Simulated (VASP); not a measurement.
# GaN in VASP: single point with r2SCAN

Aim: the single point of GaN with r2SCAN.

Program: VASP 6.6.1. These are calculated values, not measurements. Logs are shortened: lines on timing, memory, paths and dates and some standing lists are left out, and cuts for length are marked.

### 1 The cell of the first run

The typed cell holds 4 atoms: a = 3.122 Å, b = 3.122 Å, c = 5.085 Å, α = 90.00°, β = 90.00°, γ = 120.00°.

### 2 Single point, r2SCAN

File POSCAR:

```
GaN
1.0
    3.1215510000      0.0000000000      0.0000000000
   -1.5607760000      2.7033470000      0.0000000000
    0.0000000000      0.0000000000      5.0851720000
Ga N
2 2
Direct
    0.6667000000      0.3333000000      0.0000000000
    0.3334000000      0.6667000000      0.5000000000
    0.6667000000      0.3333000000      0.3770000000
    0.3334000000      0.6667000000      0.8770000000
```

File INCAR.step1:

```
ALGO = Normal
EDIFF = 1E-5
ENCUT = 1460
GGA = PE
GGA_COMPAT = F
ISMEAR = -5
LASPH = T
LCHARG = F
LREAL = F
LWAVE = T
NBANDS = 26
NELM = 120
PREC = Accurate
SIGMA = 0.1
```

File INCAR.step2:

```
ALGO = Normal
EDIFF = 1E-6
ENCUT = 1460
GGA_COMPAT = F
ISIF = 2
ISMEAR = -5
ISTART = 1
LASPH = T
LCHARG = T
LELF = T
LMIXTAU = T
LREAL = F
LVHAR = T
LWAVE = F
METAGGA = R2SCAN
NBANDS = 26
NELM = 120
PREC = Accurate
SIGMA = 0.1
```

File KPOINTS:

```
k-points
0
Gamma
  7 7 4
```

Potentials or basis: VASP PAW PBE potentials, release 64 (Ga_d, N_h).

Command:

```console
cat potpaw_PBE.64/Ga_d/POTCAR potpaw_PBE.64/N_h/POTCAR > POTCAR
cp INCAR.step1 INCAR
mpirun -np 1 vasp_std > vasp.out
cp INCAR.step2 INCAR
mpirun -np 1 vasp_std > vasp.out
```

OUTCAR:

```text
EDIFF = 1E-6
   ENCUT = 1460
   ISIF = 2
   ISMEAR = -5
   ISTART = 1
   LASPH = T
   LREAL = F
   METAGGA = R2SCAN
   NELM = 120
   PREC = Accurate

 ion  position               nearest neighbor table
   1  0.667  0.333  0.000-   4 1.91   4 1.91   4 1.91   3 1.92
   2  0.333  0.667  0.500-   3 1.91   3 1.91   3 1.91   4 1.92
   3  0.667  0.333  0.377-   2 1.91   2 1.91   2 1.91   1 1.92
   4  0.333  0.667  0.877-   1 1.91   1 1.91   1 1.91   2 1.92

  LATTYP: Found a hexagonal cell.
 ALAT       =     3.1215510000
 C/A-ratio  =     1.6290529932

  Lattice vectors:

 A1 = (   3.1215510000,   0.0000000000,   0.0000000000)
 A2 = (  -1.5607760000,   2.7033470000,   0.0000000000)
 A3 = (   0.0000000000,   0.0000000000,   5.0851720000)

Analysis of symmetry for initial positions (statically):
=====================================================================
 Subroutine PRICEL returns:
 Original cell was already a primitive cell.

 Routine SETGRP: Setting up the symmetry group for a
 hexagonal supercell.

 Subroutine GETGRP returns: Found  4 space group operations
 (whereof  1 operations were pure point group operations)
 out of a pool of 24 trial point group operations.

The static configuration has the point symmetry C_1 .
 The point group associated with its full space group is C_2v.

Analysis of symmetry for dynamics (positions and initial velocities):
=====================================================================
 Subroutine PRICEL returns:
 Original cell was already a primitive cell.

 Routine SETGRP: Setting up the symmetry group for a
 hexagonal supercell.

 Subroutine GETGRP returns: Found  4 space group operations
 (whereof  1 operations were pure point group operations)
 out of a pool of 24 trial point group operations.

The dynamic configuration has the point symmetry C_1 .
 The point group associated with its full space group is C_2v.

 Subroutine INISYM returns: Found  4 space group operations
 (whereof  1 operations are pure point group operations),
 and found     1 'primitive' translations

----------------------------------------------------------------------------------------

                                     Primitive cell

  volume of cell :      42.9119

  direct lattice vectors                    reciprocal lattice vectors
     3.121551000  0.000000000  0.000000000     0.320353568  0.184955968  0.000000000
    -1.560776000  2.703347000  0.000000000     0.000000000  0.369911817  0.000000000
     0.000000000  0.000000000  5.085172000     0.000000000  0.000000000  0.196650182

  length of vectors
     3.121551000  3.121555177  5.085172000     0.369912312  0.369911817  0.196650182

  position of ions in fractional coordinates (direct lattice)
     0.666700000  0.333300000  0.000000000
     0.333400000  0.666700000  0.500000000
     0.666700000  0.333300000  0.377000000
     0.333400000  0.666700000  0.877000000

  ion indices of the primitive-cell ions
   primitive index   ion index
                 1           1
                 2           2
                 3           3
                 4           4

----------------------------------------------------------------------------------------

 KPOINTS: k-points

Automatic generation of k-mesh.
 Grid dimensions read from file:
 generate k-points for:    7    7    4

 Generating k-lattice:

  Cartesian coordinates                     Fractional coordinates (reciprocal lattice)
     0.045764795  0.026422281  0.000000000     0.142857143  0.000000000  0.000000000
     0.000000000  0.052844545  0.000000000     0.000000000  0.142857143  0.000000000
     0.000000000  0.000000000  0.049162546     0.000000000  0.000000000  0.250000000

  Length of vectors
     0.052844616  0.052844545  0.049162546

  Shift w.r.t. Gamma in fractional coordinates (k-lattice)
     0.000000000  0.000000000  0.000000000

 TETIRR: Found    498 inequivalent tetrahedra from     1176

 Subroutine IBZKPT returns following result:
 ===========================================

 Found     48 irreducible k-points:

 Following reciprocal coordinates:
            Coordinates               Weight
  0.000000  0.000000  0.000000      1.000000
  0.142857  0.000000  0.000000      4.000000
  0.000000  0.142857  0.000000      2.000000
  0.285714  0.000000  0.000000      4.000000
  0.000000  0.285714  0.000000      2.000000
  0.428571 -0.000000  0.000000      4.000000
[... 16 lines left out ...]
  0.000000  0.428571  0.250000      4.000000
  0.142857  0.142857  0.250000      8.000000
 [... further k-points ...]
   k-points           NKPTS =     48   k-points in BZ     NKDIM =     48   number of bands    NBANDS=     26
   number of dos      NEDOS =    301   number of ions     NIONS =      4
   total plane-waves  NPLWV = 102400
   dimension x,y,z NGX =    40 NGY =   40 NGZ =   64
   dimension x,y,z NGXF=    80 NGYF=   80 NGZF=  128
   ions per type =               2   2
   NGX,Y,Z   is equivalent  to a cutoff of  21.30, 21.30, 20.92 a.u.
   NGXF,Y,Z  is equivalent  to a cutoff of  42.61, 42.61, 41.85 a.u.
 SYSTEM =  unknown system
   PREC   = accura    normal or accurate (medium, high low for compatibility)
   ISTART =      1    job   : 0-new  1-cont  2-samecut
   ICHARG =      0    charge: 1-file 2-atom 10-const
   ISPIN  =      1    spin polarized calculation?
   LNONCOLLINEAR =      F non collinear calculations
   LSORBIT =      F    spin-orbit coupling
   LASPH  =      T    aspherical Exc in radial PAW
   ENCUT  = 1460.0 eV 107.31 Ry   10.36 a.u.   9.73  9.73 15.84*2*pi/ulx,y,z
   NELM   =    120;   NELMIN=  2; NELMDL=  0     # of ELM steps
   EDIFF  = 0.1E-05   stopping-criterion for ELM
   LREAL  =      F    real-space projection
   EDIFFG = 0.1E-04   stopping-criterion for IOM
   NSW    =      0    number of steps for IOM
   IBRION =     -1    ionic relax: 0-MD 1-quasi-New 2-CG
   NFREE  =      0    steps in history (QN), initial steepest desc. (CG)
   ISIF   =      2    stress and relaxation
   ISYM   =      2    0-nonsym 1-usesym 2-fastsym
   POTIM  = 0.5000    time-step for ionic-motion
   TEBEG  =    0.0;   TEEND  =   0.0 temperature during run
   PSTRESS=    0.0 pullay stress
   NELECT =      36.0000    total number of electrons
   NUPDOWN=      -1.0000    fix difference up-down
   EMIN   =  10.00;   EMAX   =-10.00  energy-range for DOS
   EFERMI =   0.00;   METHOD = LEGACY
   ISMEAR =    -5;   SIGMA  =   0.10  broadening in eV -4-tet -1-fermi 0-gaus
   EFERMI_NEDOS =   21; number of points for ismear=-14 and -15
   IALGO  =     38    algorithm
   IMIX   =      4    mixing-type and parameters
     AMIX     =   0.40;   BMIX     =  1.00
     AMIX_MAG =   1.60;   BMIX_MAG =  1.00
  volume/ion in A,a.u.               =      10.73        72.40
  Fermi-wavevector in a.u.,A,eV,Ry     =   1.544009  2.917753 32.435778  2.383962
  Thomas-Fermi vector in A             =   2.649590
   LORBIT       =      0    0 simple, 1 ext, 2 COOP (PROOUT), +10 PAW based schemes
   METAGGA = R2SCAN    functional components
   LHFCALC =     F    Hartree Fock is set to
   AEXX    =    0.0000 exact exchange contribution
   IVDW    =     0    specifies the selected vdW correction
   LEPSILON=     F    determine dielectric tensor
   LRPA    =     F    only Hartree local field effects (RPA)
 non-spin polarized calculation
 Fermi weights with tetrahedron method with Bloechl corrections
  energy-cutoff  :     1460.00
  volume of cell :       42.91
 maximum number of plane-waves:      5456
   NGX = 19   NGY = 19   NGZ = 31

 number of electron      36.0000000 magnetization

 Free energy of the ion-electron system (eV)
  ---------------------------------------------------
  ext. energy  EPLUGINS =         0.00000000
  ---------------------------------------------------
  free energy    TOTEN  =       -43.70779769 eV

  energy without entropy =      -43.70779769  energy(sigma->0) =      -43.70779769

 E-fermi :   6.1511     XC(G=0): -13.0036

 val. band max:        6.0719094729   @ k =   0.0000   0.0000   0.0000
 cond. band min:       8.8183799281   @ k =   0.0000   0.0000   0.0000
 fundamental gap:      2.7464704552
 Fermi energy:         6.1510570290

 k-point     1 :       0.0000    0.0000    0.0000
  band No.  band energies     occupation
      1     -11.2665      2.00000
      2     -10.0834      2.00000
      3      -7.8121      2.00000
      4      -7.7961      2.00000
      5      -7.7960      2.00000
      6      -7.7148      2.00000
[... 18 lines left out ...]
     25      19.0166      0.00000
     26      19.0188      0.00000

 k-point     2 :       0.1429    0.0000    0.0000
  band No.  band energies     occupation
      1     -11.0480      2.00000
      2     -10.0161      2.00000
      3      -7.7871      2.00000
      4      -7.7623      2.00000
      5      -7.7336      2.00000
      6      -7.6825      2.00000
[... 18 lines left out ...]
     25      18.6036      0.00000
     26      19.4725      0.00000

 k-point     3 :       0.0000    0.1429    0.0000
  band No.  band energies     occupation
      1     -11.0480      2.00000
      2     -10.0161      2.00000
      3      -7.7871      2.00000
      4      -7.7621      2.00000
      5      -7.7337      2.00000
      6      -7.6826      2.00000
[... 18 lines left out ...]
     25      18.6044      0.00000
     26      19.4712      0.00000

 k-point     4 :       0.2857    0.0000    0.0000
  band No.  band energies     occupation
      1     -10.5464      2.00000
      2      -9.8953      2.00000
      3      -7.7354      2.00000
      4      -7.7097      2.00000
      5      -7.6201      2.00000
      6      -7.5594      2.00000
[... 18 lines left out ...]
     25      18.5760      0.00000
     26      20.4065      0.00000

 k-point     5 :       0.0000    0.2857    0.0000
  band No.  band energies     occupation
      1     -10.5463      2.00000
      2      -9.8953      2.00000
      3      -7.7353      2.00000
      4      -7.7095      2.00000
      5      -7.6201      2.00000
      6      -7.5593      2.00000
[... 18 lines left out ...]
     25      18.5758      0.00000
     26      20.4473      0.00000

 k-point     6 :       0.4286   -0.0000    0.0000
  band No.  band energies     occupation
      1     -10.1571      2.00000
      2      -9.8365      2.00000
      3      -7.7276      2.00000
      4      -7.6946      2.00000
      5      -7.5706      2.00000
      6      -7.5104      2.00000
[... 427 lines left out ...]
 k-point    21 :       0.0000    0.2857    0.2500
  band No.  band energies     occupation
      1     -10.4153      2.00000
      2      -9.9483      2.00000
      3      -7.7364      2.00000
      4      -7.6879      2.00000
      5      -7.6548      2.00000
      6      -7.5811      2.00000
[... 18 lines left out ...]
     25      18.2452      0.00000
     26      20.0546      0.00000

 k-point    22 :       0.4286   -0.0000    0.2500
  band No.  band energies     occupation
      1     -10.0810      2.00000
      2      -9.8527      2.00000
      3      -7.7397      2.00000
      4      -7.6612      2.00000
      5      -7.6264      2.00000
      6      -7.5181      2.00000
[... 18 lines left out ...]
     25      18.1240      0.00000
     26      21.0026      0.00000

 k-point    23 :       0.0000    0.4286    0.2500
  band No.  band energies     occupation
      1     -10.0809      2.00000
      2      -9.8527      2.00000
      3      -7.7397      2.00000
      4      -7.6611      2.00000
      5      -7.6264      2.00000
      6      -7.5181      2.00000
[... 18 lines left out ...]
     25      18.1239      0.00000
     26      21.0119      0.00000

 k-point    24 :       0.1429    0.1429    0.2500
  band No.  band energies     occupation
      1     -10.5387      2.00000
      2      -9.9908      2.00000
      3      -7.7271      2.00000
      4      -7.7145      2.00000
      5      -7.6547      2.00000
      6      -7.6471      2.00000
[... 18 lines left out ...]
     25      18.3773      0.00000
     26      19.6850      0.00000

 [... further k-points ...]

------------------------ aborting loop because EDIFF is reached ----------------------------------------

  FORCE on cell =-STRESS in cart. coord.  units (eV):
  Direction    XX          YY          ZZ          XY          YZ          ZX
  --------------------------------------------------------------------------------------
  -------------------------------------------------------------------------------------
  Total        3.8399642      3.8484312      3.7138979     -0.0000007      0.0000000      0.0000000
  in kB      143.3705264    143.6866551    138.6636640     -0.0000266      0.0000000      0.0000000
  external PRESSURE =     141.9069485 kB  Pullay stress =       0.0000000 kB

 VOLUME and BASIS-vectors are now :
 -----------------------------------------------------------------------------
  energy-cutoff  :     1460.00
  volume of cell :       42.91
      direct lattice vectors                 reciprocal lattice vectors
     3.121551000  0.000000000  0.000000000     0.320353568  0.184955968  0.000000000
    -1.560776000  2.703347000  0.000000000     0.000000000  0.369911817  0.000000000
     0.000000000  0.000000000  5.085172000     0.000000000  0.000000000  0.196650182

 POSITION                                       TOTAL-FORCE (eV/Angst)
 -----------------------------------------------------------------------------------
      1.56093      0.90103      0.00000        -0.000000      0.002751      0.032674
      0.00016      1.80232      2.54259         0.000000     -0.002751      0.032674
      1.56093      0.90103      1.91711        -0.000000      0.002829     -0.032674
      0.00016      1.80232      4.45970         0.000000     -0.002829     -0.032674
 -----------------------------------------------------------------------------------
    total drift:                               -0.000004     -0.000000     -0.012265

  FREE ENERGIE OF THE ION-ELECTRON SYSTEM (eV)
  ---------------------------------------------------
  free  energy   TOTEN  =       -43.7077976900 eV

  energy  without entropy=      -43.7077976900  energy(sigma->0) =      -43.70779769
```

Run time: 16 min. Hardware: 1 thread of AMD EPYC 7R43 (Zen 3), shared host; peak memory 0.45 GiB.

What came out:

```yaml
Free_energy: -43.7078 eV
Pressure: 14.2 GPa
Largest_force: 0.033 eV/Å
Band_gap_on_the_k_mesh: 2.75 eV
```

Forces in eV/Å, atoms in the order of the input:
```
Ga   0.000  0.003  0.033
Ga   0.000 -0.003  0.033
N    0.000  0.003 -0.033
N    0.000 -0.003 -0.033
```

Caveat: the cell stands under pressure; the PAW data sets were made with another functional, which shifts forces and pressure a little.
